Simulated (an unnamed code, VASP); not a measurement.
One calculation of H, two programs

Contents of INCAR:

```
ALGO = Normal
EDIFF = 1E-7
ENCUT = 520
GGA = PE
ISIF = 2
ISMEAR = 0
ISPIN = 2
LASPH = T
LCHARG = F
LORBIT = 11
LREAL = F
LWAVE = F
MAGMOM = 1.05 1.05
NBANDS = 12
NELM = 150
PREC = Accurate
SIGMA = 0.05
```

Contents of KPOINTS:

```
k-points
0
Gamma
  6 6 6
```

The input POSCAR:

```
H
1.0
    5.2996000000      0.0000000000      0.0000000000
   -2.6498000000      4.5895882299      0.0000000000
    0.0000000000      0.0000000000      4.4233000000
H
2
Direct
    0.3333333333      0.6666666667      0.2500000000
    0.6666666667      0.3333333333      0.7500000000
```

Input for the unnamed code:

```yaml
crystal:
  lattice:
    - [5.2996, 0.0, 0.0]
    - [-2.6498, 4.5895882299, 0.0]
    - [0.0, 0.0, 4.4233]
  atoms:
    - { symbol: H, position: [0.3333333333, 0.6666666667, 0.25], spin: 1.05 }
    - { symbol: H, position: [0.6666666667, 0.3333333333, 0.75], spin: 1.05 }
basis:
  ecutwfc: 520.0
kpoints:
  mp_grid: { grid: [6, 6, 6] }
hamiltonian:
  xc: pbe
scf:
  occupations: { method: gaussian, width: 0.05 }
output:
  forces: true
  stress: true
  eigenvalues: true
  populations: true
magnetization:
  spin_polarized: true
```

Alike in both runs: task single point; functional PBE; k mesh 6 × 6 × 6; occupations gaussian, width 0.05 eV; collinear spin.

```csv
,VASP,unnamed code
version,VASP 6.6.1,unnamed code
potentials or method,"VASP PAW PBE potentials, release 64 (H)","scalar-relativistic, plane waves, PAW"
plane-wave cutoff (eV),520,520
valence electrons in the cell,2,2
```

The unnamed code gave:

```
gap on the k mesh at the Fermi level (eV)                     : 6.81
least direct gap on the mesh (eV)                             : 7.28
pressure (GPa)                                                : 0.1
net moment per atom (μB)                                      : 1.00
size of the moment on the site where the two differ most (μB) : 0.95
```

Task: Which values does VASP return?

Result: gap on the k mesh at the Fermi level (eV): 6.81; least direct gap on the mesh (eV): 7.28; pressure (GPa): 0.0; net moment per atom (μB): 1.00; size of the moment on the site where the two differ most (μB): 0.38.

Site moments also hang on the region over which each program counts them. The unnamed code's warnings: nearly empty spin channel levels not settled, published levels not confirmed.

How long it took:

|  | unnamed code | VASP |
| --- | --- | --- |
| wall time | 16 s | not given |
| run on | 1 thread | 1 core |
| processor | Arm Neoverse V1 | Intel Xeon 6975P-C (Granite Rapids) |
| launch command | `dft run input.yaml --threads 1 --pin off --max-ram 2048MiB --backend cpu --events-out ev --progress --plain --runs-dir out` | `mpirun -np 1 vasp_std > vasp.out` |

Each run was timed once on a shared host, so it is rough. A time includes anything else that the run computed. The unnamed code was a development build.
